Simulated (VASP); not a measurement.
# Cs2FeBiO6 (Fm-3m) in VASP: single point with PBE

Aim: the single point of Cs2FeBiO6 with PBE.

All numbers are computed with VASP 6.6.1; they aren't measurements. Logs are shortened: lines on timing, memory, paths and dates and some standing lists are left out, and cuts for length are marked.

### Step 1. The cell of the first run

Symmetry: Fm-3m, No. 225, cubic system. The conventional cell has a = 8.493 Å, b = 8.493 Å, c = 8.493 Å, α = 90.00°, β = 90.00°, γ = 90.00°. Within 4.0 Å of Cs (site symmetry -43m) lie 12 O at 3.00 Å and 4 Bi at 3.68 Å and 4 Fe at 3.68 Å. Bi (site symmetry m-3m) has 6 O at 2.06 Å within 2.7 Å. Fe (site symmetry m-3m) has 6 O at 2.19 Å within 2.9 Å. O (site symmetry 4mm) has 1 Bi at 2.06 Å and 1 Fe at 2.19 Å within 2.7 Å.

### Step 2. Single point, PBE

File INCAR:

```
ALGO     = Normal         # electronic algorithm
EDIFF    = 1E-6           # SCF threshold, eV
ENCUT    = 520            # plane-wave cutoff, eV
GGA      = PE             # functional
ISIF     = 2              # what is computed and relaxed
ISMEAR   = 1              # smearing method
LASPH    = True           # aspherical terms in the spheres
LCHARG   = False          # write CHGCAR
LREAL    = False          # projectors in reciprocal space
LWAVE    = False          # write WAVECAR
NBANDS   = 50             # bands
NELECT   = 76.0         
NELM     = 100            # most SCF steps
PREC     = Accurate       # precision mode
SIGMA    = 0.0153         # smearing width, eV
```

File KPOINTS:

```
k-points
0
Gamma
  4 4 4
```

File POSCAR:

```
Cs2FeBiO6
1.0
    0.0000000000      4.2463480000      4.2463480000
    4.2463480000      0.0000000000      4.2463480000
    4.2463480000      4.2463480000      0.0000000000
Cs Bi Fe O
2 1 1 6
Direct
    0.2500000000      0.2500000000      0.2500000000
    0.7500000000      0.7500000000      0.7500000000
    0.0000000000      0.0000000000      0.0000000000
    0.5000000000      0.5000000000      0.5000000000
    0.7580000000      0.2420000000      0.2420000000
    0.2420000000      0.7580000000      0.2420000000
    0.2420000000      0.7580000000      0.7580000000
    0.7580000000      0.2420000000      0.7580000000
    0.2420000000      0.2420000000      0.7580000000
    0.7580000000      0.7580000000      0.2420000000
```

Potentials or basis: VASP PAW PBE potentials, release 64 (Cs_sv, Bi_d, Fe, O).

Launch:

```console
cat potpaw_PBE.64/Cs_sv/POTCAR potpaw_PBE.64/Bi_d/POTCAR potpaw_PBE.64/Fe/POTCAR potpaw_PBE.64/O/POTCAR > POTCAR
mpirun -np 1 vasp_std > vasp.out
```

OUTCAR:

```text
EDIFF = 1E-6
   ENCUT = 520
   GGA = PE
   ISIF = 2
   ISMEAR = 1
   LASPH = True
   LREAL = False
   NELECT = 76.0
   NELM = 100
   PREC = Accurate

 ion  position               nearest neighbor table
   1  0.250  0.250  0.250-
   2  0.750  0.750  0.750-
   3  0.000  0.000  0.000-   5 2.06   6 2.06   7 2.06   8 2.06   9 2.06  10 2.06
   4  0.500  0.500  0.500-   5 2.19   6 2.19   7 2.19   8 2.19   9 2.19  10 2.19
   5  0.758  0.242  0.242-   3 2.06   4 2.19
   6  0.242  0.758  0.242-   3 2.06   4 2.19
   7  0.242  0.758  0.758-   3 2.06   4 2.19
   8  0.758  0.242  0.758-   3 2.06   4 2.19
   9  0.242  0.242  0.758-   3 2.06   4 2.19
  10  0.758  0.758  0.242-   3 2.06   4 2.19

  LATTYP: Found a face centered cubic cell.
 ALAT       =     8.4926960000

  Lattice vectors:

 A1 = (   0.0000000000,   4.2463480000,   4.2463480000)
 A2 = (   4.2463480000,   0.0000000000,   4.2463480000)
 A3 = (   4.2463480000,   4.2463480000,   0.0000000000)

Analysis of symmetry for initial positions (statically):
=====================================================================
 Subroutine PRICEL returns:
 Original cell was already a primitive cell.

 Routine SETGRP: Setting up the symmetry group for a
 face centered cubic supercell.

 Subroutine GETGRP returns: Found 48 space group operations
 (whereof 48 operations were pure point group operations)
 out of a pool of 48 trial point group operations.

The static configuration has the point symmetry O_h .

Analysis of symmetry for dynamics (positions and initial velocities):
=====================================================================
 Subroutine PRICEL returns:
 Original cell was already a primitive cell.

 Routine SETGRP: Setting up the symmetry group for a
 face centered cubic supercell.

 Subroutine GETGRP returns: Found 48 space group operations
 (whereof 48 operations were pure point group operations)
 out of a pool of 48 trial point group operations.

The dynamic configuration has the point symmetry O_h .

 Subroutine INISYM returns: Found 48 space group operations
 (whereof 48 operations are pure point group operations),
 and found     1 'primitive' translations

----------------------------------------------------------------------------------------

                                     Primitive cell

  volume of cell :     153.1358

  direct lattice vectors                    reciprocal lattice vectors
     0.000000000  4.246348000  4.246348000    -0.117748239  0.117748239  0.117748239
     4.246348000  0.000000000  4.246348000     0.117748239 -0.117748239  0.117748239
     4.246348000  4.246348000  0.000000000     0.117748239  0.117748239 -0.117748239

  length of vectors
     6.005242932  6.005242932  6.005242932     0.203945933  0.203945933  0.203945933

  position of ions in fractional coordinates (direct lattice)
     0.250000000  0.250000000  0.250000000
     0.750000000  0.750000000  0.750000000
     0.000000000  0.000000000  0.000000000
     0.500000000  0.500000000  0.500000000
     0.758000000  0.242000000  0.242000000
     0.242000000  0.758000000  0.242000000
     0.242000000  0.758000000  0.758000000
     0.758000000  0.242000000  0.758000000
     0.242000000  0.242000000  0.758000000
     0.758000000  0.758000000  0.242000000

  ion indices of the primitive-cell ions
   primitive index   ion index
                 1           1
                 2           2
                 3           3
                 4           4
                 5           5
                 6           6
                 7           7
                 8           8
                 9           9
                10          10

----------------------------------------------------------------------------------------

 KPOINTS: k-points

Automatic generation of k-mesh.
 Grid dimensions read from file:
 generate k-points for:    4    4    4

 Generating k-lattice:

  Cartesian coordinates                     Fractional coordinates (reciprocal lattice)
    -0.029437060  0.029437060  0.029437060     0.250000000  0.000000000  0.000000000
     0.029437060 -0.029437060  0.029437060     0.000000000  0.250000000  0.000000000
     0.029437060  0.029437060 -0.029437060     0.000000000  0.000000000  0.250000000

  Length of vectors
     0.050986483  0.050986483  0.050986483

  Shift w.r.t. Gamma in fractional coordinates (k-lattice)
     0.000000000  0.000000000  0.000000000

 Subroutine IBZKPT returns following result:
 ===========================================

 Found      8 irreducible k-points:

 Following reciprocal coordinates:
            Coordinates               Weight
  0.000000  0.000000  0.000000      1.000000
  0.250000  0.000000  0.000000      8.000000
  0.500000  0.000000  0.000000      4.000000
  0.250000  0.250000  0.000000      6.000000
  0.500000  0.250000  0.000000     24.000000
 -0.250000  0.250000  0.000000     12.000000
  0.500000  0.500000  0.000000      3.000000
 -0.250000  0.500000  0.250000      6.000000
   k-points           NKPTS =      8   k-points in BZ     NKDIM =      8   number of bands    NBANDS=     50
   number of dos      NEDOS =    301   number of ions     NIONS =     10
   total plane-waves  NPLWV = 110592
   dimension x,y,z NGX =    48 NGY =   48 NGZ =   48
   dimension x,y,z NGXF=    96 NGYF=   96 NGZF=   96
   ions per type =               2   1   1   6
   NGX,Y,Z   is equivalent  to a cutoff of  13.29, 13.29, 13.29 a.u.
   NGXF,Y,Z  is equivalent  to a cutoff of  26.58, 26.58, 26.58 a.u.
 SYSTEM =  unknown system
   PREC   = accura    normal or accurate (medium, high low for compatibility)
   ISTART =      0    job   : 0-new  1-cont  2-samecut
   ICHARG =      2    charge: 1-file 2-atom 10-const
   ISPIN  =      1    spin polarized calculation?
   LNONCOLLINEAR =      F non collinear calculations
   LSORBIT =      F    spin-orbit coupling
   LASPH  =      T    aspherical Exc in radial PAW
   ENCUT  =  520.0 eV  38.22 Ry    6.18 a.u.  11.17 11.17 11.17*2*pi/ulx,y,z
   NELM   =    100;   NELMIN=  2; NELMDL= -5     # of ELM steps
   EDIFF  = 0.1E-05   stopping-criterion for ELM
   LREAL  =      F    real-space projection
   EDIFFG = 0.1E-04   stopping-criterion for IOM
   NSW    =      0    number of steps for IOM
   IBRION =     -1    ionic relax: 0-MD 1-quasi-New 2-CG
   NFREE  =      0    steps in history (QN), initial steepest desc. (CG)
   ISIF   =      2    stress and relaxation
   ISYM   =      2    0-nonsym 1-usesym 2-fastsym
   POTIM  = 0.5000    time-step for ionic-motion
   TEBEG  =    0.0;   TEEND  =   0.0 temperature during run
   PSTRESS=    0.0 pullay stress
   NELECT =      76.0000    total number of electrons
   NUPDOWN=      -1.0000    fix difference up-down
   EMIN   =  10.00;   EMAX   =-10.00  energy-range for DOS
   EFERMI =   0.00;   METHOD = LEGACY
   ISMEAR =     1;   SIGMA  =   0.02  broadening in eV -4-tet -1-fermi 0-gaus
   EFERMI_NEDOS =   21; number of points for ismear=-14 and -15
   IALGO  =     38    algorithm
   IMIX   =      4    mixing-type and parameters
     AMIX     =   0.40;   BMIX     =  1.00
     AMIX_MAG =   1.60;   BMIX_MAG =  1.00
  volume/ion in A,a.u.               =      15.31       103.34
  Fermi-wavevector in a.u.,A,eV,Ry     =   1.296146  2.449360 22.857697  1.679993
  Thomas-Fermi vector in A             =   2.427620
   LORBIT       =      0    0 simple, 1 ext, 2 COOP (PROOUT), +10 PAW based schemes
   GGA     = PE    functional components
   LHFCALC =     F    Hartree Fock is set to
   AEXX    =    0.0000 exact exchange contribution
   IVDW    =     0    specifies the selected vdW correction
   LEPSILON=     F    determine dielectric tensor
   LRPA    =     F    only Hartree local field effects (RPA)
 non-spin polarized calculation
 Methfessel and Paxton  Order N= 1 SIGMA  =   0.02
  energy-cutoff  :      520.00
  volume of cell :      153.14
 maximum number of plane-waves:      4156
 NGX is ok and might be reduce to    48
   NGX = 23   NGY = 23   NGZ = 23

 number of electron      76.0000000 magnetization

 Free energy of the ion-electron system (eV)
  ---------------------------------------------------
  ext. energy  EPLUGINS =         0.00000000
  ---------------------------------------------------
  free energy    TOTEN  =       -50.84555516 eV

  energy without entropy =      -50.84536907  energy(sigma->0) =      -50.84549313

 E-fermi :   1.8749     XC(G=0): -10.4962

 val. band max:        1.8740827726   @ k =   0.5000   0.0000   0.0000
 cond. band min:       1.8960765941   @ k =  -0.2500   0.2500   0.0000
 fundamental gap:      0.0219938215
 Fermi energy:         1.8749394782

 k-point     1 :       0.0000    0.0000    0.0000
  band No.  band energies     occupation
      1     -20.2743      2.00000
      2     -20.2743      2.00000
      3     -19.5994      2.00000
      4     -19.5994      2.00000
      5     -19.5994      2.00000
      6     -16.7498      2.00000
[... 42 lines left out ...]
     49      10.7589      0.00000
     50      12.2746      0.00000

 k-point     2 :       0.2500    0.0000    0.0000
  band No.  band energies     occupation
      1     -20.2750      2.00000
      2     -20.2750      2.00000
      3     -19.6000      2.00000
      4     -19.5992      2.00000
      5     -19.5992      2.00000
      6     -16.5764      2.00000
[... 42 lines left out ...]
     49      11.3294      0.00000
     50      12.3966      0.00000

 k-point     3 :       0.5000    0.0000    0.0000
  band No.  band energies     occupation
      1     -20.2757      2.00000
      2     -20.2757      2.00000
      3     -19.6006      2.00000
      4     -19.5990      2.00000
      5     -19.5990      2.00000
      6     -16.2600      2.00000
[... 254 lines left out ...]
     49      12.1072      0.00000
     50      12.3702      0.00000

 k-point     8 :      -0.2500    0.5000    0.2500
  band No.  band energies     occupation
      1     -20.2790      2.00000
      2     -20.2749      2.00000
      3     -19.6001      2.00000
      4     -19.6001      2.00000
      5     -19.5987      2.00000
      6     -15.9184      2.00000
[... 42 lines left out ...]
     49      11.6561      0.00000
     50      12.1088      0.00000

------------------------ aborting loop because EDIFF is reached ----------------------------------------

  FORCE on cell =-STRESS in cart. coord.  units (eV):
  Direction    XX          YY          ZZ          XY          YZ          ZX
  --------------------------------------------------------------------------------------
  -------------------------------------------------------------------------------------
  Total       -7.6805392     -7.6805392     -7.6805392     -0.0000000      0.0000000     -0.0000000
  in kB      -80.3573392    -80.3573392    -80.3573392     -0.0000000      0.0000000     -0.0000000
  external PRESSURE =     -80.3573392 kB  Pullay stress =       0.0000000 kB

 VOLUME and BASIS-vectors are now :
 -----------------------------------------------------------------------------
  energy-cutoff  :      520.00
  volume of cell :      153.14
      direct lattice vectors                 reciprocal lattice vectors
     0.000000000  4.246348000  4.246348000    -0.117748239  0.117748239  0.117748239
     4.246348000  0.000000000  4.246348000     0.117748239 -0.117748239  0.117748239
     4.246348000  4.246348000  0.000000000     0.117748239  0.117748239 -0.117748239

 POSITION                                       TOTAL-FORCE (eV/Angst)
 -----------------------------------------------------------------------------------
      2.12317      2.12317      2.12317        -0.000000      0.000000     -0.000000
      6.36952      6.36952      6.36952         0.000000      0.000000      0.000000
      0.00000      0.00000      0.00000        -0.000000      0.000000      0.000000
      4.24635      4.24635      4.24635        -0.000000      0.000000      0.000000
      2.05523      4.24635      4.24635         3.199162      0.000000      0.000000
      4.24635      2.05523      4.24635        -0.000000      3.199162      0.000000
      6.43746      4.24635      4.24635        -3.199162      0.000000      0.000000
      4.24635      6.43746      4.24635        -0.000000     -3.199162      0.000000
      4.24635      4.24635      2.05523        -0.000000      0.000000      3.199162
      4.24635      4.24635      6.43746        -0.000000      0.000000     -3.199162
 -----------------------------------------------------------------------------------
    total drift:                                0.000000      0.000000      0.000000

  FREE ENERGIE OF THE ION-ELECTRON SYSTEM (eV)
  ---------------------------------------------------
  free  energy   TOTEN  =       -50.8455551577 eV

  energy  without entropy=      -50.8453690724  energy(sigma->0) =      -50.84549313
```

Run time: 2.5 min. Hardware: 1 thread of AMD EPYC 7R43 (Zen 3), shared host; peak memory 0.32 GiB.

What came out:

* Free energy: -50.8456 eV
* Largest force: 3.199 eV/Å

Forces on the atoms (eV/Å):
```
Cs   0.000  0.000  0.000
Cs   0.000  0.000  0.000
Bi   0.000  0.000  0.000
Fe   0.000  0.000  0.000
O    3.199  0.000  0.000
O    0.000  3.199  0.000
O   -3.199  0.000  0.000
O    0.000 -3.199  0.000
O    0.000  0.000  3.199
O    0.000  0.000 -3.199
```

Caveat: the cell carries a net charge on a neutralising background, which shifts energy and pressure; the cell is charged against a uniform background, so pressure and absolute levels hang on convention; spin-orbit coupling is left out, which moves the levels of the heavy elements; the run has no spin polarisation; semilocal functionals often make such compounds metallic where correlation or magnetic order opens a gap, which also shifts bond lengths; forces of over 1 eV/Å act on the atoms, so gaps and moduli don't describe the material at rest. Spin polarisation is off, so any magnetic state and its effect on volume and gap are missing.
